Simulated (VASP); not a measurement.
GaN:

```
Ga N
1.0
     0.05384    2.26236    2.25644
     2.28871    0.06093    2.24935
     2.27572    2.24228    0.07391
Ga N
1 1
Direct
  0.06034 0.06271 0.91814
  0.68966 0.68729 0.83186
```

This cell differs from its parent crystal: all atoms moved at random, sigma 0.25 Å a component, cell strained at random, sigma 0.03.

- Program: VASP 6.6.1
- Task: relaxation of cell and atoms
- Functional: PBE
- Potentials or basis: VASP PAW PBE potentials, release 64 (Ga_d, N)
- Cutoff: 600 eV
- k mesh: 8 × 8 × 8
- Occupations: gaussian, width 0.05 eV
- Spin: no spin polarisation

At the start: pressure 38.9 GPa; volume 11.10 Å³/atom.

Where does the relaxation end?

Over 18 steps the energy falls by 863.0 meV/atom and the volume is 11.76 Å³/atom (+6.0 %); space group F-43m (No. 216, to 0.05 Å).

The path:
| step | energy change (eV) | largest force (eV/Å) | pressure (GPa) | volume (Å³) |
| --- | --- | --- | --- | --- |
| 1 | 0.0000 | 4.7589 | 38.87 | 22.19 |
| 2 | -0.3126 | 1.5006 | -21.62 | 31.28 |
| 3 | -1.0621 | 2.0981 | -14.48 | 26.04 |
| 4 | -1.0687 | 2.1958 | -13.09 | 25.78 |
| 5 | -1.0688 | 2.3096 | -11.33 | 25.50 |
| 6 | -1.5281 | 1.1708 | -1.31 | 23.62 |
| 7 | -1.5405 | 1.2800 | 1.71 | 23.30 |
| 8 | -1.6781 | 0.3637 | 4.00 | 23.01 |
| 9 | -1.6805 | 0.1847 | 3.52 | 23.04 |
| 10 | -1.7132 | 0.0799 | -1.88 | 23.74 |
| 11 | -1.7133 | 0.0694 | -1.50 | 23.70 |
| 12 | -1.7221 | 0.0651 | 0.21 | 23.50 |
| 13 | -1.7228 | 0.1007 | 0.72 | 23.42 |
| 14 | -1.7256 | 0.0853 | 0.07 | 23.51 |
| 15 | -1.7256 | 0.0866 | 0.02 | 23.51 |
| 16 | -1.7260 | 0.0178 | -0.07 | 23.53 |
| 17 | -1.7260 | 0.0172 | -0.05 | 23.53 |
| 18 | -1.7260 | 0.0042 | 0.02 | 23.52 |

Final structure:
```
CELL_PARAMETERS angstrom
0.00182 2.27468 2.27365
2.27388 -0.00095 2.27405
2.27458 2.27178 -0.00253
ATOMIC_POSITIONS crystal
Ga 0.99998 0.99998 0.00007
N 0.75002 0.75002 0.74993
```

Caveat: the cell differs from its parent crystal (all atoms moved at random, sigma 0.25 Å a component, cell strained at random, sigma 0.03).

The PBE cell relaxation behind this (2 atoms in its input) took 21 min (wall time) on one MPI rank of Intel Xeon Platinum 8259CL (Skylake/Cascade Lake). Command: `mpirun -np 1 vasp_std > vasp.out`. The host was shared, so the time is rough.
